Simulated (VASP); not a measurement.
# H6C2O in VASP: a series of runs, part 2 of 2

VASP 6.6.1. The steps go on from the part before.

## 3. Single point, r2SCAN+D3(BJ)

POSCAR

```
H6C2O
1.0
    7.5290720000      0.0000000000      0.0000000000
    0.0000000000      7.5290720000      0.0000000000
    0.0000000000      0.0000000000      7.5290720000
C O H
8 4 24
Direct
    0.4337586359      0.3087498698      0.0433386744
    0.3297086281      0.4829014784      0.0547345011
    0.9694820291      0.5314200741      0.5519405313
    1.1004410637      0.6495488421      0.4448356982
    0.1491418863      0.8623240686      0.8726573474
    0.0713766584      1.0451487248      0.8258653922
    0.6258141774      0.1043820540      0.4603621801
    0.5565891786      0.2807384496      0.5309817731
    0.1723984045      0.4191751653      0.1046476910
    1.0182131344      0.6764047415      0.2814025420
    0.0224596072      1.0348154460      0.6424430527
    0.3616780395      0.2956805301      0.5225743624
    0.0988302410      0.5054142131      0.0628629929
    0.3765935563      0.6006052273      0.1335622770
    0.3410247637      0.5447683327     -0.0744314837
    0.5535874806      0.3282343428      0.1530733137
    0.3603498545      0.1908468932      0.0448129597
    0.4935800853      0.2858785253     -0.0875937964
    1.0620033917      0.7796047109      0.2489682659
    1.1196067723      0.7877199209      0.4882142182
    1.2389840342      0.5812934184      0.4246871328
    1.0273112012      0.5057728230      0.6686082959
    0.8425208313      0.5998481619      0.5770299447
    0.9478591784      0.4026392628      0.4745339133
   -0.1104120136      1.0545124286      0.6553397285
   -0.0311725004      1.1297806689      0.9117856756
    0.1786674374      1.1243882380      0.8568253830
    0.2115267326      0.8678094724      1.0034171542
    0.0675116402      0.7507166886      0.8689517114
    0.2489815478      0.8222128836      0.7668142900
    0.3276100959      0.3188440753      0.6604532405
    0.5720359694      0.2994924208      0.6862465919
    0.6028232962      0.3938068330      0.4453802540
    0.7421498958      0.0841405156      0.3946170258
    0.6388569534      0.0515867028      0.5807222988
    0.5182444795      0.0206399939      0.3946303077
```

INCAR.step1

```
SYSTEM = H6C2O
  ALGO = Normal
  EDIFF = 1E-4
  ENCUT = 520
  GGA = PE
  ISMEAR = -1
  LASPH = .TRUE.
  LCHARG = .FALSE.
  LREAL = Auto
  LWAVE = .TRUE.
  NBANDS = 64
  NELM = 60
  PREC = Accurate
  SIGMA = 0.05
```

INCAR.step2

```
SYSTEM = H6C2O
  ALGO = Normal
  EDIFF = 1E-6
  ENCUT = 520
  ISIF = 2
  ISMEAR = -1
  ISTART = 1
  IVDW = 12
  LASPH = .TRUE.
  LCHARG = .FALSE.
  LMIXTAU = .TRUE.
  LREAL = Auto
  LWAVE = .FALSE.
  METAGGA = R2SCAN
  NBANDS = 64
  NELM = 60
  PREC = Accurate
  SIGMA = 0.05
  VDW_A1 = 0.49484001
  VDW_A2 = 5.73083694
  VDW_S6 = 1.0
  VDW_S8 = 0.78981345
```

KPOINTS

```
k-points
0
G
  1 1 1
  0 0 0
```

Potentials or basis: VASP PAW PBE potentials, release 64 (C, O, H).

Run with:

```bash
cat potpaw_PBE.64/C/POTCAR potpaw_PBE.64/O/POTCAR potpaw_PBE.64/H/POTCAR > POTCAR
cp INCAR.step1 INCAR
mpirun -np 1 vasp_gam > vasp.out
cp INCAR.step2 INCAR
mpirun -np 1 vasp_gam > vasp.out
```

It took 2.1 min on 1 thread of Intel Xeon 6975P-C (Granite Rapids), shared host; peak memory 0.46 GiB.

Results (log left out):

```yaml
Free_energy: -194.3362 eV
Pressure: 1.7 GPa
Largest_force: 6.064 eV/Å
Band_gap_on_the_k_mesh: 4.61 eV
Dispersion_energy_per_atom: -0.016 eV
```

Forces in eV/Å, atoms in the order of the input:
```
C    5.266  2.325  1.440
C    3.234 -0.548 -0.867
C   -0.565  0.552 -3.813
C    0.865 -1.105  0.657
C    1.153  0.817 -0.033
C   -1.522 -0.929  0.820
C   -4.377  0.309 -0.822
C   -0.960  2.135  0.251
O   -1.739 -1.840  0.728
O   -2.650 -4.336 -0.276
O   -2.758  1.318  0.823
O   -0.487  0.061  3.808
H   -3.378  2.172 -0.185
H    0.375 -1.089  0.632
H   -0.827  0.113 -1.109
H   -2.110 -1.388 -2.160
H   -1.208 -0.980  1.470
H    0.620  0.727  0.077
H    1.736  5.313 -2.354
H    0.132 -0.605  1.200
H   -1.735  0.579  0.501
H    1.525 -1.187  3.620
H    0.290 -0.125 -0.309
H    0.205  1.310  0.793
H    2.083 -0.389 -1.021
H    0.777 -2.255 -0.943
H    2.158  1.957 -0.689
H    0.300 -0.104 -0.049
H   -1.840 -1.196  0.169
H   -0.425  0.953  0.945
H    0.438 -0.691 -4.097
H    1.242 -0.118 -2.587
H    0.167 -0.375  1.065
H    2.512  0.583 -1.681
H    0.710 -3.073  3.586
H    0.794  1.106  0.409
```

Stress tensor (GPa, compression positive):
```
 3.38  0.91  1.46
 0.91  1.07 -4.74
 1.46 -4.74  0.55
```

Levels at points of the mesh, in eV from the valence-band top:
| k point | band 37 | band 38 | band 39 | band 40 | band 41 | band 42 | band 43 | band 44 |
| --- | --- | --- | --- | --- | --- | --- | --- | --- |
| (0.00, 0.00, 0.00) | -0.77 | -0.63 | -0.45 | 0.00 | 4.61 | 5.61 | 6.05 | 6.53 |

Caveat: the k points lie up to 0.83 Å⁻¹ apart; the atoms stand as in a frame of molecular dynamics; the PAW data sets were made with another functional, which shifts forces and pressure a little.

## 4. Single point, r2SCAN+D3(BJ)

POSCAR

```
H6C2O
1.0
    7.5290720000      0.0000000000      0.0000000000
    0.0000000000      7.5290720000      0.0000000000
    0.0000000000      0.0000000000      7.5290720000
C O H
8 4 24
Direct
    0.4349805660      0.3145673199      0.0361266302
    0.3299477014      0.4790630240      0.0402838491
    0.9758838805      0.5384196087      0.5695389817
    1.1035224527      0.6490175682      0.4506531482
    0.1260580321      0.8466780501      0.8741581964
    0.0823873115      1.0384148272      0.8321211432
    0.6255086948      0.1049133280      0.4789169236
    0.5522194502      0.2958266304      0.5218704244
    0.1567258223      0.4171430423      0.1027882321
    1.0349349827      0.6805088330      0.2786797629
    0.0343335806      1.0406063324      0.6492566415
    0.3611998929      0.2991470928      0.5051352942
    0.0525695597      0.4679062705      0.0538047717
    0.4046979495      0.5702163560      0.1369889941
    0.2962649315      0.5326818498     -0.0793192043
    0.5330935871      0.2946445458      0.1515326192
    0.3466297042      0.2170254183      0.0756135683
    0.4937394675      0.3132258531     -0.0935706286
    1.0696537369      0.7857542072      0.2246491998
    1.1404858394      0.7631352177      0.5334389152
    1.2157939252      0.5455121162      0.4430293667
    0.9932299758      0.5289762138      0.6937641186
    0.8418036114      0.5800847701      0.5308489546
    0.9905337603      0.3908582625      0.5182843251
   -0.0950581958      1.0085439480      0.6339293873
   -0.0513476296      1.0684185249      0.9102981085
    0.1927727614      1.1240561918      0.8345782853
    0.2054569275      0.8343126484      0.9914634898
    0.0225658620      0.7603991568      0.8687524837
    0.2324854909      0.8325328805      0.7659376879
    0.2901419989      0.2960125763      0.6273947174
    0.6160652999      0.3169713346      0.6630432011
    0.6266509339      0.4108076002      0.4682914442
    0.7039380152      0.1152997342      0.3747473792
    0.6852238895      0.0241198384      0.5801113338
    0.4930620932      0.0490365878      0.4475319136
```

INCAR.step1

```
PREC = Accurate
ENCUT = 520
ISMEAR = -1
SIGMA = 0.05
LREAL = Auto
LASPH = T
NELM = 100
NBANDS = 64
GGA = PE
ALGO = Normal
EDIFF = 1E-4
LWAVE = T
LCHARG = F
```

INCAR.step2

```
PREC = Accurate
ENCUT = 520
EDIFF = 1E-6
ISMEAR = -1
SIGMA = 0.05
LREAL = Auto
LASPH = T
NELM = 100
ALGO = Normal
ISIF = 2
LWAVE = F
LCHARG = F
METAGGA = R2SCAN
LMIXTAU = T
IVDW = 12
VDW_S6 = 1.0
VDW_S8 = 0.78981345
VDW_A1 = 0.49484001
VDW_A2 = 5.73083694
NBANDS = 64
ISTART = 1
```

KPOINTS

```
Automatic mesh
0
Gamma
  1 1 1
```

Potentials or basis: VASP PAW PBE potentials, release 64 (C, O, H).

Run with:

```bash
cat potpaw_PBE.64/C/POTCAR potpaw_PBE.64/O/POTCAR potpaw_PBE.64/H/POTCAR > POTCAR
cp INCAR.step1 INCAR
mpirun -np 1 vasp_gam > vasp.out
cp INCAR.step2 INCAR
mpirun -np 1 vasp_gam > vasp.out
```

OUTCAR:

```text
PREC = Accurate
   ENCUT = 520
   EDIFF = 1E-6
   ISMEAR = -1
   LREAL = Auto
   LASPH = T
   NELM = 100
   ISIF = 2
   METAGGA = R2SCAN
   IVDW = 12
   ISTART = 1
 IVDW          = 12

 ion  position               nearest neighbor table
   1  0.435  0.315  0.036-  17 1.03  18 1.07  16 1.15   2 1.47
   2  0.330  0.479  0.040-  15 1.02  14 1.15   9 1.46   1 1.47
   3  0.976  0.538  0.570-  22 0.95  23 1.10  24 1.18   4 1.56
   4  0.104  0.649  0.451-  20 1.10  21 1.15  10 1.41   3 1.56
   5  0.126  0.847  0.874-  29 1.02  28 1.07  30 1.15   6 1.51
   6  0.082  0.038  0.832-  27 1.05  26 1.19  11 1.42   5 1.51
   7  0.626  0.105  0.479-  34 0.98  35 1.07  36 1.11   8 1.57
   8  0.552  0.296  0.522-  33 1.11  32 1.18  12 1.44   7 1.57
   9  0.157  0.417  0.103-  13 0.95   2 1.46
  10  0.035  0.681  0.279-  19 0.93   4 1.41
  11  0.034  0.041  0.649-  25 1.01   6 1.42
  12  0.361  0.299  0.505-  31 1.06   8 1.44
  13  0.053  0.468  0.054-   9 0.95
  14  0.405  0.570  0.137-   2 1.15
  15  0.296  0.533  0.921-   2 1.02
  16  0.533  0.295  0.152-   1 1.15
  17  0.347  0.217  0.076-   1 1.03
[... 17 lines left out ...]
  35  0.685  0.024  0.580-   7 1.07
  36  0.493  0.049  0.448-   7 1.11

  LATTYP: Found a simple cubic cell.
 ALAT       =     7.5290720000

  Lattice vectors:

 A1 = (   7.5290720000,   0.0000000000,   0.0000000000)
 A2 = (   0.0000000000,   7.5290720000,   0.0000000000)
 A3 = (   0.0000000000,   0.0000000000,   7.5290720000)

Analysis of symmetry for initial positions (statically):
=====================================================================
 Subroutine PRICEL returns:
 Original cell was already a primitive cell.

 Routine SETGRP: Setting up the symmetry group for a
 simple cubic supercell.

 Subroutine GETGRP returns: Found  1 space group operations
 (whereof  1 operations were pure point group operations)
 out of a pool of 48 trial point group operations.

[... 180 lines left out ...]
  Fermi-wavevector in a.u.,A,eV,Ry     =   0.936907  1.770498 11.943135  0.877796
  Thomas-Fermi vector in A             =   2.063965
   LORBIT       =      0    0 simple, 1 ext, 2 COOP (PROOUT), +10 PAW based schemes
   METAGGA = R2SCAN    functional components
   LHFCALC =     F    Hartree Fock is set to
   AEXX    =    0.0000 exact exchange contribution
   IVDW    =    12    specifies the selected vdW correction
   LEPSILON=     F    determine dielectric tensor
   LRPA    =     F    only Hartree local field effects (RPA)
 non-spin polarized calculation
  energy-cutoff  :      520.00
  volume of cell :      426.80
 maximum number of plane-waves:      5730
 NGX is ok and might be reduce to    54

 number of electron      80.0000015 magnetization

 Free energy of the ion-electron system (eV)
  ---------------------------------------------------
  ext. energy  EPLUGINS =         0.00000000
  ---------------------------------------------------
  free energy    TOTEN  =      -193.93714366 eV

  energy without entropy =     -193.93714366  energy(sigma->0) =     -193.93714366

 E-fermi :  -1.6325     XC(G=0):  -6.1422

 val. band max:       -2.8704238213   @ k =   0.0000   0.0000   0.0000
 cond. band min:       1.5403789166   @ k =   0.0000   0.0000   0.0000
 fundamental gap:      4.4108027379
 Fermi energy:        -1.6324597992

 k-point     1 :       0.0000    0.0000    0.0000
  band No.  band energies     occupation
      1     -24.0520      2.00000
      2     -23.9736      2.00000
      3     -23.6104      2.00000
      4     -23.3533      2.00000
      5     -17.0895      2.00000
      6     -17.0113      2.00000
[... 44 lines left out ...]
     51       5.0751      0.00000
     52       5.2556      0.00000
 [bands above 52 left out]

------------------------ aborting loop because EDIFF is reached ----------------------------------------

 Edisp (eV)   -0.58613

 E8    (eV) :    -0.0918

  FORCE on cell =-STRESS in cart. coord.  units (eV):
  Direction    XX          YY          ZZ          XY          YZ          ZX
  --------------------------------------------------------------------------------------
  -------------------------------------------------------------------------------------
  Total      -4.57849     5.64294     7.96432    -0.90004     0.99945    -0.31011
  in kB     -17.18732    21.18320    29.89752    -3.37869     3.75187    -1.16412
  external pressure =       11.30 kB  Pullay stress =        0.00 kB

 VOLUME and BASIS-vectors are now :
 -----------------------------------------------------------------------------
  energy-cutoff  :      520.00
  volume of cell :      426.80
      direct lattice vectors                 reciprocal lattice vectors
     7.529072000  0.000000000  0.000000000     0.132818493  0.000000000  0.000000000
     0.000000000  7.529072000  0.000000000     0.000000000  0.132818493  0.000000000
     0.000000000  0.000000000  7.529072000     0.000000000  0.000000000  0.132818493

 POSITION                                       TOTAL-FORCE (eV/Angst)
 -----------------------------------------------------------------------------------
      3.27500      2.36840      0.27200         2.739260      0.206335      1.245572
      2.48420      3.60690      0.30330        -1.016532     -0.111474      3.986982
      7.34750      4.05380      4.28810        -1.563099     -1.848025     -9.627706
      0.77943      4.88650      3.39300         1.666762     -2.131917      1.722899
      0.94910      6.37470      6.58160         4.882180      2.798237     -1.315111
      0.62030      0.28923      6.26510        -4.610243     -1.723448      0.543443
[... 28 lines left out ...]
      5.15910      0.18160      4.36770         0.020366      0.150618      0.825090
      3.71230      0.36920      3.36950         0.867091     -0.734334     -0.386683
 -----------------------------------------------------------------------------------
    total drift:                               -0.017131      0.012050     -0.005219

  FREE ENERGIE OF THE ION-ELECTRON SYSTEM (eV)
  ---------------------------------------------------
  free  energy   TOTEN  =      -194.5232699884 eV

  energy  without entropy=     -194.5232699883  energy(sigma->0) =     -194.52326999
```

OUTCAR.step1:

```text
PREC = Accurate
   ENCUT = 520
   ISMEAR = -1
   LREAL = Auto
   LASPH = T
   NELM = 100
[... 356 lines left out ...]
      0.94910      6.37470      6.58160         4.702974      2.805067     -1.265520
      0.62030      0.28923      6.26510        -4.534445     -1.750379      0.562863
[... 28 lines left out ...]
      5.15910      0.18160      4.36770         0.132698     -0.004389      0.949070
      3.71230      0.36920      3.36950         0.664353     -0.781147     -0.404241
 -----------------------------------------------------------------------------------
    total drift:                               -0.018633      0.005595     -0.010459

  FREE ENERGIE OF THE ION-ELECTRON SYSTEM (eV)
  ---------------------------------------------------
  free  energy   TOTEN  =      -182.8038966250 eV

  energy  without entropy=     -182.8038966250  energy(sigma->0) =     -182.80389662
```

Wall time 2 min (1 thread of Intel Xeon 6975P-C (Granite Rapids), shared host); peak memory 0.46 GiB.

Results:

```yaml
Free_energy: -194.5233 eV
Pressure: 1.1 GPa
Largest_force: 9.927 eV/Å
Band_gap_on_the_k_mesh: 4.41 eV
Dispersion_energy_per_atom: -0.016 eV
```

Forces in eV/Å, atoms in the order of the input:
```
C    2.739  0.206  1.246
C   -1.017 -0.111  3.987
C   -1.563 -1.848 -9.628
C    1.667 -2.132  1.723
C    4.882  2.798 -1.315
C   -4.610 -1.723  0.543
C   -4.638  1.171  1.870
C    2.039 -0.431  3.888
O    0.969 -1.085  0.919
O   -1.646 -1.300  1.240
O   -2.085  0.102 -1.353
O   -0.549  0.386  2.759
H   -0.130  1.091 -0.291
H   -1.452 -0.026 -0.902
H    0.428  1.503 -2.683
H   -0.429  0.927 -1.557
H   -1.345 -2.040 -0.535
H    0.591 -1.138 -0.321
H    0.842  1.784 -0.201
H    0.058  0.332 -1.017
H   -0.378  1.775 -0.371
H    1.304  0.212  7.072
H   -0.150 -0.076  0.527
H   -0.547  1.867  0.622
H    2.075  0.466  0.262
H    2.405  0.680 -0.536
H    0.763  0.969  1.056
H    0.052 -0.159  0.952
H   -2.184 -1.804 -0.303
H   -1.153 -1.046  0.932
H    2.163  0.013 -2.975
H   -1.788 -0.047 -0.968
H   -0.983 -0.524 -1.181
H    2.783 -0.208 -3.899
H    0.020  0.151  0.825
H    0.867 -0.734 -0.387
```

Caveat: the k points lie up to 0.83 Å⁻¹ apart; the atoms stand as in a frame of molecular dynamics; the PAW data sets were made with another functional, which shifts forces and pressure a little.

## 5. Overview

| cell | gap on the mesh (eV) | pressure (GPa) | largest force (eV/Å) |
| --- | --- | --- | --- |
| as given, atomic positions A | 5.24 | -0.1 | 0.23 |
| as given, atomic positions B | 4.61 | 1.7 | 6.06 |
| as given, atomic positions C | 4.41 | 1.1 | 9.93 |

Alike in all rows: task single point; level r2SCAN+D3(BJ); potentials or basis VASP PAW PBE potentials, release 64 (C, O, H); no spin polarisation; k mesh 1 × 1 × 1; cutoff (eV) 520; smearing fermi-dirac 0.05 eV.

Caveats: all runs use coarse meshes; the PAW data sets were made with another functional, which shifts forces and pressure a little; the atoms stand as in a frame of molecular dynamics (at least some runs).

Absolute energies hang on the potentials; compare differences alone.
